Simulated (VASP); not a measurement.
# BaZrO3 (Pm-3m) in VASP: single point with PBE

Aim: the single point of BaZrO3 with PBE.

Everything below comes from runs of VASP 6.6.1. Logs are shortened: lines on timing, memory, paths and dates and some standing lists are left out, and cuts for length are marked.

**1. The cell of the first run**

The structure is cubic, space group Pm-3m (No. 221). Conventional cell: a = 4.191 Å, b = 4.191 Å, c = 4.191 Å, α = 90.00°, β = 90.00°, γ = 90.00°. Ba (site symmetry m-3m) has 12 O at 2.96 Å and 8 Zr at 3.63 Å within 3.9 Å. Within 2.8 Å of Zr (site symmetry m-3m) lie 6 O at 2.10 Å. Within 2.8 Å of O (site symmetry 4/mmm) lie 2 Zr at 2.10 Å.

**2. Single point, PBE**

Input file INCAR:

```
PREC     = Accurate       # precision mode
ENCUT    = 1340           # plane-wave cutoff, eV
EDIFF    = 1E-6           # SCF threshold, eV
ISMEAR   = -1             # smearing method
SIGMA    = 0.02           # smearing width, eV
LREAL    = F              # projectors in reciprocal space
LASPH    = T              # aspherical terms in the spheres
NELM     = 120            # most SCF steps
ALGO     = Normal         # electronic algorithm
ISIF     = 2              # what is computed and relaxed
LWAVE    = F              # write WAVECAR
LCHARG   = F              # write CHGCAR
GGA      = PE             # functional
NBANDS   = 28             # bands
GGA_COMPAT= F
```

Input file KPOINTS:

```
Automatic mesh
0
Gamma
  6 6 6
```

Input file POSCAR:

```
BaZrO3
1.0
    4.1913400000      0.0000000000      0.0000000000
    0.0000000000      4.1913400000      0.0000000000
    0.0000000000      0.0000000000      4.1913400000
Ba Zr O
1 1 3
Direct
    0.0000000000      0.0000000000      0.0000000000
    0.5000000000      0.5000000000      0.5000000000
    0.0000000000      0.5000000000      0.5000000000
    0.5000000000      0.0000000000      0.5000000000
    0.5000000000      0.5000000000      0.0000000000
```

Potentials or basis: VASP PAW PBE potentials, release 64 (Ba_sv, Zr_sv, O_h).

Launch:

```
cat potpaw_PBE.64/Ba_sv/POTCAR potpaw_PBE.64/Zr_sv/POTCAR potpaw_PBE.64/O_h/POTCAR > POTCAR
mpirun -np 1 vasp_std > vasp.out
```

OUTCAR:

```text
PREC = Accurate
   ENCUT = 1340
   EDIFF = 1E-6
   ISMEAR = -1
   LREAL = F
   LASPH = T
   NELM = 120
   ISIF = 2
   GGA = PE

 ion  position               nearest neighbor table
   1  0.000  0.000  0.000-   3 2.96   4 2.96   5 2.96   3 2.96   4 2.96   3 2.96   5 2.96   3 2.96
                             4 2.96   5 2.96   4 2.96   5 2.96   2 3.63   2 3.63   2 3.63   2 3.63
   2  0.500  0.500  0.500-   3 2.10   4 2.10   5 2.10   5 2.10   4 2.10   3 2.10   1 3.63   1 3.63
                             1 3.63   1 3.63   1 3.63   1 3.63   1 3.63   1 3.63
   3  0.000  0.500  0.500-   2 2.10   2 2.10   1 2.96   1 2.96   1 2.96   1 2.96
   4  0.500  0.000  0.500-   2 2.10   2 2.10   1 2.96   1 2.96   1 2.96   1 2.96
   5  0.500  0.500  0.000-   2 2.10   2 2.10   1 2.96   1 2.96   1 2.96   1 2.96

  LATTYP: Found a simple cubic cell.
 ALAT       =     4.1913400000

  Lattice vectors:

 A1 = (   4.1913400000,   0.0000000000,   0.0000000000)
 A2 = (   0.0000000000,   4.1913400000,   0.0000000000)
 A3 = (   0.0000000000,   0.0000000000,   4.1913400000)

Analysis of symmetry for initial positions (statically):
=====================================================================
 Subroutine PRICEL returns:
 Original cell was already a primitive cell.

 Routine SETGRP: Setting up the symmetry group for a
 simple cubic supercell.

 Subroutine GETGRP returns: Found 48 space group operations
 (whereof 48 operations were pure point group operations)
 out of a pool of 48 trial point group operations.

The static configuration has the point symmetry O_h .

Analysis of symmetry for dynamics (positions and initial velocities):
=====================================================================
 Subroutine PRICEL returns:
 Original cell was already a primitive cell.

 Routine SETGRP: Setting up the symmetry group for a
 simple cubic supercell.

 Subroutine GETGRP returns: Found 48 space group operations
 (whereof 48 operations were pure point group operations)
 out of a pool of 48 trial point group operations.

The dynamic configuration has the point symmetry O_h .

 Subroutine INISYM returns: Found 48 space group operations
 (whereof 48 operations are pure point group operations),
 and found     1 'primitive' translations

----------------------------------------------------------------------------------------

                                     Primitive cell

  volume of cell :      73.6307

  direct lattice vectors                    reciprocal lattice vectors
     4.191340000  0.000000000  0.000000000     0.238587182  0.000000000  0.000000000
     0.000000000  4.191340000  0.000000000     0.000000000  0.238587182  0.000000000
     0.000000000  0.000000000  4.191340000     0.000000000  0.000000000  0.238587182

  length of vectors
     4.191340000  4.191340000  4.191340000     0.238587182  0.238587182  0.238587182

  position of ions in fractional coordinates (direct lattice)
     0.000000000  0.000000000  0.000000000
     0.500000000  0.500000000  0.500000000
     0.000000000  0.500000000  0.500000000
     0.500000000  0.000000000  0.500000000
     0.500000000  0.500000000  0.000000000

  ion indices of the primitive-cell ions
   primitive index   ion index
                 1           1
                 2           2
                 3           3
                 4           4
                 5           5

----------------------------------------------------------------------------------------

 KPOINTS: Automatic mesh

Automatic generation of k-mesh.
 Grid dimensions read from file:
 generate k-points for:    6    6    6

 Generating k-lattice:

  Cartesian coordinates                     Fractional coordinates (reciprocal lattice)
     0.039764530  0.000000000  0.000000000     0.166666667  0.000000000  0.000000000
     0.000000000  0.039764530  0.000000000     0.000000000  0.166666667  0.000000000
     0.000000000  0.000000000  0.039764530     0.000000000  0.000000000  0.166666667

  Length of vectors
     0.039764530  0.039764530  0.039764530

  Shift w.r.t. Gamma in fractional coordinates (k-lattice)
     0.000000000  0.000000000  0.000000000

 Subroutine IBZKPT returns following result:
 ===========================================

 Found     20 irreducible k-points:

 Following reciprocal coordinates:
            Coordinates               Weight
  0.000000  0.000000  0.000000      1.000000
  0.166667  0.000000  0.000000      6.000000
  0.333333  0.000000  0.000000      6.000000
  0.500000  0.000000  0.000000      3.000000
  0.166667  0.166667  0.000000     12.000000
  0.333333  0.166667  0.000000     24.000000
[... 12 lines left out ...]
  0.500000  0.500000  0.333333      6.000000
  0.500000  0.500000  0.500000      1.000000
   k-points           NKPTS =     20   k-points in BZ     NKDIM =     20   number of bands    NBANDS=     28
   number of dos      NEDOS =    301   number of ions     NIONS =      5
   total plane-waves  NPLWV = 125000
   dimension x,y,z NGX =    50 NGY =   50 NGZ =   50
   dimension x,y,z NGXF=   100 NGYF=  100 NGZF=  100
   ions per type =               1   1   3
   NGX,Y,Z   is equivalent  to a cutoff of  19.83, 19.83, 19.83 a.u.
   NGXF,Y,Z  is equivalent  to a cutoff of  39.66, 39.66, 39.66 a.u.
 SYSTEM =  unknown system
   PREC   = accura    normal or accurate (medium, high low for compatibility)
   ISTART =      0    job   : 0-new  1-cont  2-samecut
   ICHARG =      2    charge: 1-file 2-atom 10-const
   ISPIN  =      1    spin polarized calculation?
   LNONCOLLINEAR =      F non collinear calculations
   LSORBIT =      F    spin-orbit coupling
   LASPH  =      T    aspherical Exc in radial PAW
   ENCUT  = 1340.0 eV  98.49 Ry    9.92 a.u.  12.51 12.51 12.51*2*pi/ulx,y,z
   NELM   =    120;   NELMIN=  2; NELMDL= -5     # of ELM steps
   EDIFF  = 0.1E-05   stopping-criterion for ELM
   LREAL  =      F    real-space projection
[... 7 lines left out ...]
   TEBEG  =    0.0;   TEEND  =   0.0 temperature during run
   PSTRESS=    0.0 pullay stress
   NELECT =      40.0000    total number of electrons
   NUPDOWN=      -1.0000    fix difference up-down
   EMIN   =  10.00;   EMAX   =-10.00  energy-range for DOS
   EFERMI =   0.00;   METHOD = LEGACY
   ISMEAR =    -1;   SIGMA  =   0.02  broadening in eV -4-tet -1-fermi 0-gaus
   EFERMI_NEDOS =   21; number of points for ismear=-14 and -15
   IALGO  =     38    algorithm
   IMIX   =      4    mixing-type and parameters
     AMIX     =   0.40;   BMIX     =  1.00
     AMIX_MAG =   1.60;   BMIX_MAG =  1.00
  volume/ion in A,a.u.               =      14.73        99.38
  Fermi-wavevector in a.u.,A,eV,Ry     =   1.335802  2.524299 24.277770  1.784366
  Thomas-Fermi vector in A             =   2.464478
   LORBIT       =      0    0 simple, 1 ext, 2 COOP (PROOUT), +10 PAW based schemes
   GGA     = PE    functional components
   LHFCALC =     F    Hartree Fock is set to
   AEXX    =    0.0000 exact exchange contribution
   IVDW    =     0    specifies the selected vdW correction
   LEPSILON=     F    determine dielectric tensor
   LRPA    =     F    only Hartree local field effects (RPA)
 non-spin polarized calculation
  energy-cutoff  :     1340.00
  volume of cell :       73.63
 maximum number of plane-waves:      8260
   NGX = 25   NGY = 25   NGZ = 25

 number of electron      39.9999999 magnetization

 Free energy of the ion-electron system (eV)
  ---------------------------------------------------
  ext. energy  EPLUGINS =         0.00000000
  ---------------------------------------------------
  free energy    TOTEN  =       -41.71151963 eV

  energy without entropy =      -41.71151963  energy(sigma->0) =      -41.71151963

 E-fermi :   4.6455     XC(G=0): -10.7743

 val. band max:        4.0983353894   @ k =   0.5000   0.5000   0.5000
 cond. band min:       7.2930408802   @ k =   0.0000   0.0000   0.0000
 fundamental gap:      3.1947054908
 Fermi energy:         4.6455153814

 k-point     1 :       0.0000    0.0000    0.0000
  band No.  band energies     occupation
      1     -42.9170      2.00000
      2     -21.2125      2.00000
      3     -21.0784      2.00000
      4     -21.0784      2.00000
      5     -21.0784      2.00000
      6     -12.2684      2.00000
[... 20 lines left out ...]
     27      11.5506      0.00000
     28      11.5506      0.00000

 k-point     2 :       0.1667    0.0000    0.0000
  band No.  band energies     occupation
      1     -42.9162      2.00000
      2     -21.2910      2.00000
      3     -21.0766      2.00000
      4     -21.0766      2.00000
      5     -21.0485      2.00000
      6     -12.2753      2.00000
[... 20 lines left out ...]
     27      11.5517      0.00000
     28      12.2912      0.00000

 k-point     3 :       0.3333    0.0000    0.0000
  band No.  band energies     occupation
      1     -42.9145      2.00000
      2     -21.4217      2.00000
      3     -21.0731      2.00000
      4     -21.0731      2.00000
      5     -21.0097      2.00000
      6     -12.3804      2.00000
[... 20 lines left out ...]
     27      11.7022      0.00000
     28      11.9553      0.00000

 k-point     4 :       0.5000    0.0000    0.0000
  band No.  band energies     occupation
      1     -42.9137      2.00000
      2     -21.4817      2.00000
      3     -21.0714      2.00000
      4     -21.0714      2.00000
      5     -20.9931      2.00000
      6     -12.4401      2.00000
[... 454 lines left out ...]
     27      12.3588      0.00000
     28      13.0439      0.00000

 k-point    19 :       0.5000    0.5000    0.3333
  band No.  band energies     occupation
      1     -42.9080      2.00000
      2     -21.3141      2.00000
      3     -21.3141      2.00000
      4     -21.2525      2.00000
      5     -21.0920      2.00000
      6     -11.3364      2.00000
[... 20 lines left out ...]
     27      12.6188      0.00000
     28      13.3673      0.00000

 k-point    20 :       0.5000    0.5000    0.5000
  band No.  band energies     occupation
      1     -42.9071      2.00000
      2     -21.3116      2.00000
      3     -21.3116      2.00000
      4     -21.3116      2.00000
      5     -21.0829      2.00000
      6     -11.0530      2.00000
[... 20 lines left out ...]
     27      13.2456      0.00000
     28      13.2456      0.00000

------------------------ aborting loop because EDIFF is reached ----------------------------------------

  FORCE on cell =-STRESS in cart. coord.  units (eV):
  Direction    XX          YY          ZZ          XY          YZ          ZX
  --------------------------------------------------------------------------------------
  -------------------------------------------------------------------------------------
  Total        2.2781548      2.2781548      2.2781548     -0.0000000     -0.0000000      0.0000000
  in kB       49.5718511     49.5718511     49.5718511     -0.0000000     -0.0000000      0.0000000
  external PRESSURE =      49.5718511 kB  Pullay stress =       0.0000000 kB

 VOLUME and BASIS-vectors are now :
 -----------------------------------------------------------------------------
  energy-cutoff  :     1340.00
  volume of cell :       73.63
      direct lattice vectors                 reciprocal lattice vectors
     4.191340000  0.000000000  0.000000000     0.238587182  0.000000000  0.000000000
     0.000000000  4.191340000  0.000000000     0.000000000  0.238587182  0.000000000
     0.000000000  0.000000000  4.191340000     0.000000000  0.000000000  0.238587182

 POSITION                                       TOTAL-FORCE (eV/Angst)
 -----------------------------------------------------------------------------------
      0.00000      0.00000      0.00000         0.000000      0.000000      0.000000
      2.09567      2.09567      2.09567         0.000000      0.000000      0.000000
      0.00000      2.09567      2.09567         0.000000      0.000000      0.000000
      2.09567      0.00000      2.09567         0.000000      0.000000      0.000000
      2.09567      2.09567      0.00000         0.000000      0.000000      0.000000
 -----------------------------------------------------------------------------------
    total drift:                                0.000000     -0.000000      0.000000

  FREE ENERGIE OF THE ION-ELECTRON SYSTEM (eV)
  ---------------------------------------------------
  free  energy   TOTEN  =       -41.7115196302 eV

  energy  without entropy=      -41.7115196302  energy(sigma->0) =      -41.71151963
```

Wall time 2.2 min (1 thread of AMD EPYC 7R13 (Zen 3), shared host); peak memory 0.44 GiB.

What came out:

- Free energy: -41.7115 eV
- Pressure: 5.0 GPa
- Band gap on the k mesh: 3.19 eV (least direct gap 3.42 eV)

Caveat: the cell stands under pressure; spin-orbit coupling is left out, which moves the levels of the heavy elements.
